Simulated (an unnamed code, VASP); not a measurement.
# Fe2Ru: VASP beside the unnamed code

Contents of INCAR:

```
ALGO = Normal ; EDIFF = 1E-6
EDIFFG = -0.04 ; ENCUT = 600
GGA = PE ; IBRION = 2
ISIF = 3 ; ISMEAR = 0
LASPH = T ; LCHARG = F
LREAL = F ; LWAVE = F
NELM = 60 ; NSW = 90
PREC = Accurate ; SIGMA = 0.1
```

KPOINTS

```
k-points
0
Gamma
  6 6 6
```

File POSCAR:

```
Fe2Ru
1.0
    0.0000000000      2.5714526119      2.5714526119
    2.5714526119      0.0000000000      2.5714526119
    2.5714526119      2.5714526119      0.0000000000
Fe Ru
2 1
Direct
    0.2500000000      0.2500000000      0.2500000000
    0.7500000000      0.7500000000      0.7500000000
    0.0000000000      0.0000000000      0.0000000000
```

Input for the unnamed code:

```yaml
crystal:
  lattice:
    - [0.0, 2.5714526119, 2.5714526119]
    - [2.5714526119, 0.0, 2.5714526119]
    - [2.5714526119, 2.5714526119, 0.0]
  atoms:
    - { symbol: Fe, position: [0.25, 0.25, 0.25] }
    - { symbol: Fe, position: [0.75, 0.75, 0.75] }
    - { symbol: Ru, position: [0.0, 0.0, 0.0] }
basis:
  ecutwfc: 420
kpoints:
  mp_grid: { grid: [6, 6, 6] }
hamiltonian:
  xc: pbe
scf:
  occupations: { method: gaussian, width: 0.1 }
  lower_state_search: "off"
output:
  forces: true
  stress: true
  eigenvalues: true
relax:
  adjacent_minimum: "off"
  f_tol: 0.04
  max_steps: 70
  cell: { stress_tol: 0.4 }
```

Alike in both runs: task relaxation of cell and atoms; functional PBE; k mesh 6 × 6 × 6; occupations gaussian, width 0.1 eV; no spin polarisation.

|  | VASP | unnamed code |
| --- | --- | --- |
| version | VASP 6.6.1 | unnamed code |
| potentials or method | VASP PAW PBE potentials, release 64 (Fe, Ru_pv), cutoff 600 eV | scalar-relativistic, plane waves, PAW |
| valence electrons in the cell | 30 | 48 |

```csv
,VASP,unnamed code,unnamed code less VASP
"gap on the k mesh at the Fermi level, each at its own relaxed structure (eV)",none,none,-
relaxed volume (Å³/atom),13.82,13.83,+0.010
relaxed length of the cell vector where the two differ most in proportion (Å),3.885,3.886,+0.0009
```

A gap of «none» marks a metal or a gap that the smearing closes. VASP's potentials hold 30 valence electrons a cell and the unnamed code's 48, so a difference there can come from the potentials and not from the codes.

Noted on VASP's run: the volume moved by over 15 %.

Time and hardware:

- unnamed code: 10 s of wall time on 1 thread of an Arm Neoverse V1, started by `dft run input.yaml --threads 1 --pin off --max-ram 2560MiB --backend cpu --events-out ev --progress --plain --runs-dir out`.

Each time is that of a single run on a host shared with other jobs, which can slow it. The unnamed code's time covers its whole relaxation, of 7 steps. The unnamed code was a development build. These times show the scale of the cost.
